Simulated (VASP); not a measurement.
# CdF2 in VASP: single point with revPBE

Aim: the single point of CdF2 with revPBE.

Everything below comes from runs of VASP 6.6.1. Logs are shortened: lines on timing, memory, paths and dates and some standing lists are left out, and cuts for length are marked.

### 1 The cell of the first run

The cell holds layers a few Å apart, 6 atoms: a = 3.810 Å, b = 3.810 Å, c = 9.325 Å, α = 65.88°, β = 65.88°, γ = 60.00°.

### 2 Single point, revPBE

Contents of INCAR:

```
SYSTEM = CdF2
  PREC = Accurate
  ENCUT = 520
  EDIFF = 1E-6
  ISMEAR = -1
  SIGMA = 0.15
  LREAL = .FALSE.
  LASPH = .TRUE.
  NELM = 120
  ALGO = Normal
  ISIF = 2
  LWAVE = .FALSE.
  LCHARG = .FALSE.
  GGA = RE
  NBANDS = 35
  GGA_COMPAT = .FALSE.
  NELMDL = -8
```

Contents of KPOINTS:

```
Automatic mesh
0
G
  5 5 5
  0 0 0
```

Contents of POSCAR:

```
CdF2
1.0
    0.0000000000      2.6940000000      2.6940000000
    2.6940000000      0.0000000000      2.6940000000
    6.5427005384      6.5427005384     -1.1547005384
Cd F
2 4
Direct
    0.0000000000      0.0000000000      0.0000000000
    0.0810879423      0.0810879423      0.3783680865
    0.2702719856      0.2702719856      0.0945920216
    0.8108159567      0.8108159567      0.2837760649
    0.3513599279      0.3513599279      0.4729601082
    0.8919038991      0.8919038991      0.6621441514
```

Potentials or basis: VASP PAW PBE potentials, release 64 (Cd, F).

The run is started by

```bash
$ cat potpaw_PBE.64/Cd/POTCAR potpaw_PBE.64/F/POTCAR > POTCAR
$ mpirun -np 1 vasp_std > vasp.out
```

OUTCAR:

```text
SYSTEM = CdF2
   PREC = Accurate
   ENCUT = 520
   EDIFF = 1E-6
   ISMEAR = -1
   LREAL = .FALSE.
   LASPH = .TRUE.
   NELM = 120
   ISIF = 2
   GGA = RE
   NELMDL = -8

 ion  position               nearest neighbor table
   1  0.000  0.000  0.000-   3 2.33   3 2.33   3 2.33   4 2.33
   2  0.081  0.081  0.378-   4 2.33   4 2.33   4 2.33   5 2.33   5 2.33   3 2.33   6 2.33   5 2.33

   3  0.270  0.270  0.095-   1 2.33   1 2.33   1 2.33   2 2.33
   4  0.811  0.811  0.284-   2 2.33   2 2.33   2 2.33   1 2.33
   5  0.351  0.351  0.473-   2 2.33   2 2.33   2 2.33
   6  0.892  0.892  0.662-   2 2.33

  LATTYP: Found a trigonal (rhomboedric) cell.
 ALAT       =     8.5106945665
 COS(alpha) =     0.8998005879

  Lattice vectors:

 A1 = (   6.5427005384,   3.8487005384,  -3.8487005384)
 A2 = (   3.8487005384,   3.8487005384,  -6.5427005384)
 A3 = (   3.8487005384,   6.5427005384,  -3.8487005384)

Analysis of symmetry for initial positions (statically):
=====================================================================
 Subroutine PRICEL returns:
 Original cell was already a primitive cell.

 Routine SETGRP: Setting up the symmetry group for a
 trigonal (rhombohedral) supercell.

 Subroutine GETGRP returns: Found  6 space group operations
 (whereof  6 operations were pure point group operations)
 out of a pool of 12 trial point group operations.

The static configuration has the point symmetry C_3v.

Analysis of symmetry for dynamics (positions and initial velocities):
=====================================================================
 Subroutine PRICEL returns:
 Original cell was already a primitive cell.

 Routine SETGRP: Setting up the symmetry group for a
 trigonal (rhombohedral) supercell.

 Subroutine GETGRP returns: Found  6 space group operations
 (whereof  6 operations were pure point group operations)
 out of a pool of 12 trial point group operations.

The dynamic configuration has the point symmetry C_3v.

 Subroutine INISYM returns: Found  6 space group operations
 (whereof  6 operations are pure point group operations),
 and found     1 'primitive' translations

----------------------------------------------------------------------------------------

                                     Primitive cell

  volume of cell :     103.3495

  direct lattice vectors                    reciprocal lattice vectors
     0.000000000  2.694000000  2.694000000    -0.170547895  0.200647354  0.170547895
     2.694000000  0.000000000  2.694000000     0.200647354 -0.170547895  0.170547895
     6.542700538  6.542700538 -1.154700538     0.070224218  0.070224218 -0.070224218

  length of vectors
     3.809891337  3.809891337  9.324547925     0.313739589  0.313739589  0.121631913

  position of ions in fractional coordinates (direct lattice)
     0.000000000  0.000000000  0.000000000
     0.081087942  0.081087942  0.378368086
     0.270271986  0.270271986  0.094592022
     0.810815957  0.810815957  0.283776065
     0.351359928  0.351359928  0.472960108
     0.891903899  0.891903899  0.662144151

  ion indices of the primitive-cell ions
   primitive index   ion index
                 1           1
                 2           2
                 3           3
                 4           4
                 5           5
                 6           6

----------------------------------------------------------------------------------------

 KPOINTS: Automatic mesh

Automatic generation of k-mesh.
 Grid dimensions read from file:
 generate k-points for:    5    5    5

 Generating k-lattice:

  Cartesian coordinates                     Fractional coordinates (reciprocal lattice)
    -0.034109579  0.040129471  0.034109579     0.200000000  0.000000000  0.000000000
     0.040129471 -0.034109579  0.034109579     0.000000000  0.200000000  0.000000000
     0.014044844  0.014044844 -0.014044844     0.000000000  0.000000000  0.200000000

  Length of vectors
     0.062747918  0.062747918  0.024326383

  Shift w.r.t. Gamma in fractional coordinates (k-lattice)
     0.000000000  0.000000000  0.000000000

 Subroutine IBZKPT returns following result:
 ===========================================

 Found     19 irreducible k-points:

 Following reciprocal coordinates:
            Coordinates               Weight
  0.000000  0.000000  0.000000      1.000000
  0.200000  0.000000 -0.000000      6.000000
  0.400000  0.000000  0.000000      6.000000
  0.200000  0.200000 -0.000000      6.000000
  0.400000  0.200000  0.000000     12.000000
 -0.400000  0.200000 -0.000000     12.000000
[... 11 lines left out ...]
  0.000000  0.000000  0.400000      2.000000
  0.400000  0.000000  0.400000      6.000000
   k-points           NKPTS =     19   k-points in BZ     NKDIM =     19   number of bands    NBANDS=     35
   number of dos      NEDOS =    301   number of ions     NIONS =      6
   total plane-waves  NPLWV =  54880
   dimension x,y,z NGX =    28 NGY =   28 NGZ =   70
   dimension x,y,z NGXF=    56 NGYF=   56 NGZF=  140
   ions per type =               2   4
   NGX,Y,Z   is equivalent  to a cutoff of  12.22, 12.22, 12.48 a.u.
   NGXF,Y,Z  is equivalent  to a cutoff of  24.44, 24.44, 24.96 a.u.
 SYSTEM =  CdF2
   PREC   = accura    normal or accurate (medium, high low for compatibility)
   ISTART =      0    job   : 0-new  1-cont  2-samecut
   ICHARG =      2    charge: 1-file 2-atom 10-const
   ISPIN  =      1    spin polarized calculation?
   LNONCOLLINEAR =      F non collinear calculations
   LSORBIT =      F    spin-orbit coupling
   LASPH  =      T    aspherical Exc in radial PAW
   ENCUT  =  520.0 eV  38.22 Ry    6.18 a.u.   7.08  7.08 17.34*2*pi/ulx,y,z
   NELM   =    120;   NELMIN=  2; NELMDL= -8     # of ELM steps
   EDIFF  = 0.1E-05   stopping-criterion for ELM
   LREAL  =      F    real-space projection
   EDIFFG = 0.1E-04   stopping-criterion for IOM
   NSW    =      0    number of steps for IOM
   IBRION =     -1    ionic relax: 0-MD 1-quasi-New 2-CG
   NFREE  =      0    steps in history (QN), initial steepest desc. (CG)
   ISIF   =      2    stress and relaxation
   ISYM   =      2    0-nonsym 1-usesym 2-fastsym
   POTIM  = 0.5000    time-step for ionic-motion
   TEBEG  =    0.0;   TEEND  =   0.0 temperature during run
   PSTRESS=    0.0 pullay stress
   NELECT =      52.0000    total number of electrons
   NUPDOWN=      -1.0000    fix difference up-down
   EMIN   =  10.00;   EMAX   =-10.00  energy-range for DOS
   EFERMI =   0.00;   METHOD = LEGACY
   ISMEAR =    -1;   SIGMA  =   0.15  broadening in eV -4-tet -1-fermi 0-gaus
   EFERMI_NEDOS =   21; number of points for ismear=-14 and -15
   IALGO  =     38    algorithm
   IMIX   =      4    mixing-type and parameters
     AMIX     =   0.40;   BMIX     =  1.00
     AMIX_MAG =   1.60;   BMIX_MAG =  1.00
  volume/ion in A,a.u.               =      17.22       116.24
  Fermi-wavevector in a.u.,A,eV,Ry     =   1.302087  2.460587 23.067717  1.695429
  Thomas-Fermi vector in A             =   2.433178
   LORBIT       =      0    0 simple, 1 ext, 2 COOP (PROOUT), +10 PAW based schemes
   GGA     = RE    functional components
   LHFCALC =     F    Hartree Fock is set to
   AEXX    =    0.0000 exact exchange contribution
   IVDW    =     0    specifies the selected vdW correction
   LEPSILON=     F    determine dielectric tensor
   LRPA    =     F    only Hartree local field effects (RPA)
 non-spin polarized calculation
  energy-cutoff  :      520.00
  volume of cell :      103.35
 maximum number of plane-waves:      2809
   NGX = 15   NGY = 15   NGZ = 35

 number of electron      52.0000001 magnetization

 Free energy of the ion-electron system (eV)
  ---------------------------------------------------
  ext. energy  EPLUGINS =         0.00000000
  ---------------------------------------------------
  free energy    TOTEN  =       -17.02025797 eV

  energy without entropy =      -16.83741908  energy(sigma->0) =      -16.92883853

 E-fermi :  -1.1278     XC(G=0):  -8.5994

 val. band max:       -1.3822445823   @ k =   0.0000   0.0000   0.4000
 cond. band min:      -1.0386397133   @ k =   0.2000   0.2000  -0.0000
 fundamental gap:      0.3436048690
 Fermi energy:        -1.1277626860

 k-point     1 :       0.0000    0.0000    0.0000
  band No.  band energies     occupation
      1     -25.0924      2.00000
      2     -23.3353      2.00000
      3     -21.4339      2.00000
      4     -20.5929      2.00000
      5     -10.0312      2.00000
      6     -10.0312      2.00000
[... 27 lines left out ...]
     34      11.5836      0.00000
     35      11.5836      0.00000

 k-point     2 :       0.2000    0.0000   -0.0000
  band No.  band energies     occupation
      1     -25.0703      2.00000
      2     -23.3227      2.00000
      3     -21.4233      2.00000
      4     -20.6039      2.00000
      5      -9.9457      2.00000
      6      -9.9285      2.00000
[... 27 lines left out ...]
     34      11.3783      0.00000
     35      11.7801      0.00000

 k-point     3 :       0.4000    0.0000    0.0000
  band No.  band energies     occupation
      1     -25.0348      2.00000
      2     -23.3061      2.00000
      3     -21.4004      2.00000
      4     -20.6229      2.00000
      5      -9.8188      2.00000
      6      -9.7678      2.00000
[... 27 lines left out ...]
     34      10.5196      0.00000
     35      12.0045      0.00000

 k-point     4 :       0.2000    0.2000   -0.0000
  band No.  band energies     occupation
      1     -25.0703      2.00000
      2     -23.3227      2.00000
      3     -21.4233      2.00000
      4     -20.6039      2.00000
      5      -9.9455      2.00000
      6      -9.9284      2.00000
[... 27 lines left out ...]
     34      11.4480      0.00000
     35      11.7725      0.00000

 k-point     5 :       0.4000    0.2000    0.0000
  band No.  band energies     occupation
      1     -25.0415      2.00000
      2     -23.3093      2.00000
      3     -21.4046      2.00000
      4     -20.6190      2.00000
      5      -9.8311      2.00000
      6      -9.7576      2.00000
[... 448 lines left out ...]
 k-point    17 :      -0.2000   -0.2000    0.2000
  band No.  band energies     occupation
      1     -25.0703      2.00000
      2     -23.3228      2.00000
      3     -21.4234      2.00000
      4     -20.6040      2.00000
      5      -9.9456      2.00000
      6      -9.9284      2.00000
[... 27 lines left out ...]
     34      11.5053      0.00000
     35      11.7517      0.00000

 k-point    18 :       0.0000    0.0000    0.4000
  band No.  band energies     occupation
      1     -25.0921      2.00000
      2     -23.3350      2.00000
      3     -21.4338      2.00000
      4     -20.5927      2.00000
      5     -10.0312      2.00000
      6     -10.0312      2.00000
[... 27 lines left out ...]
     34      11.5322      0.00000
     35      11.5322      0.00000

 k-point    19 :       0.4000    0.0000    0.4000
  band No.  band energies     occupation
      1     -25.0348      2.00000
      2     -23.3060      2.00000
      3     -21.4004      2.00000
      4     -20.6229      2.00000
      5      -9.8186      2.00000
      6      -9.7677      2.00000
[... 27 lines left out ...]
     34      10.4636      0.00000
     35      11.3543      0.00000

------------------------ aborting loop because EDIFF is reached ----------------------------------------

  FORCE on cell =-STRESS in cart. coord.  units (eV):
  Direction    XX          YY          ZZ          XY          YZ          ZX
  --------------------------------------------------------------------------------------
  -------------------------------------------------------------------------------------
  Total        1.4334130      1.4334130      1.4334130     -1.5285245      1.5285245      1.5285245
  in kB       22.2215147     22.2215147     22.2215147    -23.6959827     23.6959827     23.6959827
  external PRESSURE =      22.2215147 kB  Pullay stress =       0.0000000 kB

 VOLUME and BASIS-vectors are now :
 -----------------------------------------------------------------------------
  energy-cutoff  :      520.00
  volume of cell :      103.35
      direct lattice vectors                 reciprocal lattice vectors
     0.000000000  2.694000000  2.694000000    -0.170547895  0.200647354  0.170547895
     2.694000000  0.000000000  2.694000000     0.200647354 -0.170547895  0.170547895
     6.542700538  6.542700538 -1.154700538     0.070224218  0.070224218 -0.070224218

 POSITION                                       TOTAL-FORCE (eV/Angst)
 -----------------------------------------------------------------------------------
      0.00000      0.00000      0.00000        -0.270821     -0.270821      0.270821
      2.69400      2.69400     -0.00000         1.444034      1.444034     -1.444034
      1.34700      1.34700      1.34700        -0.892817     -0.892817      0.892817
      4.04100      4.04100      4.04100        -0.661299     -0.661299      0.661299
      4.04100      4.04100      1.34700        -0.390647     -0.390647      0.390647
      6.73500      6.73500      4.04100         0.771550      0.771550     -0.771550
 -----------------------------------------------------------------------------------
    total drift:                                0.000613      0.000613     -0.000572

  FREE ENERGIE OF THE ION-ELECTRON SYSTEM (eV)
  ---------------------------------------------------
  free  energy   TOTEN  =       -17.0202579729 eV

  energy  without entropy=      -16.8374190800  energy(sigma->0) =      -16.92883853
```

It took 82 s on 1 thread of Intel Xeon 8481C, shared host; peak memory 0.24 GiB.

Results:

| Quantity | Value |
| --- | --- |
| Free energy | -17.0203 eV |
| Largest force | 2.501 eV/Å |
| Band gap on the k mesh | zero (bands 26 and 27 overlap by 0.02 eV) |

Forces on the atoms (eV/Å):
```
Cd  -0.271 -0.271  0.271
Cd   1.444  1.444 -1.444
F   -0.893 -0.893  0.893
F   -0.661 -0.661  0.661
F   -0.391 -0.391  0.391
F    0.772  0.772 -0.772
```

Caveat: the k points lie up to 0.38 Å⁻¹ apart; the PAW data sets were made with another functional, which shifts forces and pressure a little.

The gap in the log of VASP goes by the Fermi energy; the results here count the filled bands.